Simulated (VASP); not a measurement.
Here is a VASP 6.6.1 calculation.

File INCAR:

```
ALGO = Normal
EDIFF = 1E-6
ENCUT = 520
ISIF = 2
ISMEAR = 0
LASPH = T
LCHARG = F
LREAL = F
LWAVE = F
NBANDS = 28
NELM = 100
PREC = Accurate
SIGMA = 0.05
```

The input KPOINTS:

```
k-points
0
Gamma
  4 4 4
```

File POSCAR:

```
KCaCl3
1.0
    4.9620411600      0.0000000000      0.0000000000
    0.0000000000      4.9620411600      0.0000000000
    0.0000000000      0.0000000000      5.1777820800
K Ca Cl
1 1 3
Direct
    0.0000000000      0.0000000000      0.0000000000
    0.5000000000      0.5000000000      0.5000000000
    0.0000000000      0.5000000000      0.5000000000
    0.5000000000      0.0000000000      0.5000000000
    0.5000000000      0.5000000000      0.0000000000
```

Potentials or basis: VASP PAW LDA potentials, release 64 (K_sv, Ca_sv, Cl).

Launch:

```sh
$ cat potpaw_LDA.64/K_sv/POTCAR potpaw_LDA.64/Ca_sv/POTCAR potpaw_LDA.64/Cl/POTCAR > POTCAR
$ mpirun -np 1 vasp_std > vasp.out
```

Task: Estimate the pressure.

Result: 4.3 GPa.

Task: Predict the band gap on the k mesh.

Result: 4.71 eV (least direct gap 5.00 eV).

Stress tensor (GPa, compression positive):
```
5.62 0.00 0.00
0.00 5.62 0.00
0.00 0.00 1.61
```

Caveat: the cell differs from its parent crystal (strain -0.080 along x and y, -0.040 along z); the cell stands under pressure. A k mesh can miss the band edges.

A run of the LDA single point behind this (5 atoms in its input) took 32 s (wall time) on one MPI rank of Intel Xeon 8481C. The host was shared with other jobs, which can slow a run.
